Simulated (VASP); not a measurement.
Input of a VASP 6.6.1 run:

File POSCAR:

```
TiSe
1.0
    3.1883836687      0.0000000000      0.0000000000
    0.0000000000      3.1883836687      0.0000000000
    0.0000000000      0.0000000000      3.1883836687
Ti Se
1 1
Direct
    0.0000000000      0.0000000000      0.0000000000
    0.5000000000      0.5000000000      0.5000000000
```

INCAR.step1

```
PREC = Accurate ; ENCUT = 520
EDIFF = 1E-5 ; ISMEAR = -1
SIGMA = 0.05 ; LREAL = False
LASPH = True ; NELM = 80
ALGO = Normal ; ISIF = 2
LWAVE = True ; LCHARG = False
NBANDS = 16 ; GGA = PE
```

The input INCAR.step2:

```
PREC = Accurate ; ENCUT = 520
EDIFF = 1E-7 ; ISMEAR = -1
SIGMA = 0.05 ; LREAL = False
LASPH = True ; NELM = 80
ALGO = Normal ; ISIF = 2
LWAVE = False ; LCHARG = False
GGA = PE ; LHFCALC = True
AEXX = 0.25 ; HFSCREEN = 0.3
PRECFOCK = Normal ; NBANDS = 16
ISTART = 1
```

File KPOINTS:

```
regular mesh
0
Gamma
  4 4 4
```

Potentials or basis: VASP PAW PBE potentials, release 64 (Ti_sv, Se).

Command:

```console
$ cat potpaw_PBE.64/Ti_sv/POTCAR potpaw_PBE.64/Se/POTCAR > POTCAR
$ cp INCAR.step1 INCAR
$ mpirun -np 1 vasp_std > vasp.out
$ cp INCAR.step2 INCAR
$ mpirun -np 1 vasp_std > vasp.out
```

Problem. Predict the pressure.

Solution. -0.1 GPa.

Problem. Estimate the band gap on the k mesh.

Solution. Zero (bands 9 and 10 overlap by 4.50 eV).

Caveat: the k points lie up to 0.49 Å⁻¹ apart, too coarse for converged energies and pressures of a metal; the PAW data sets were made with another functional, which shifts forces and pressure a little.

Cost: the VASP run behind this (2 atoms in its input) took 9.1 min on one MPI rank of Intel Xeon Platinum 8375C (Ice Lake). The host was shared with other jobs, which can slow a run.
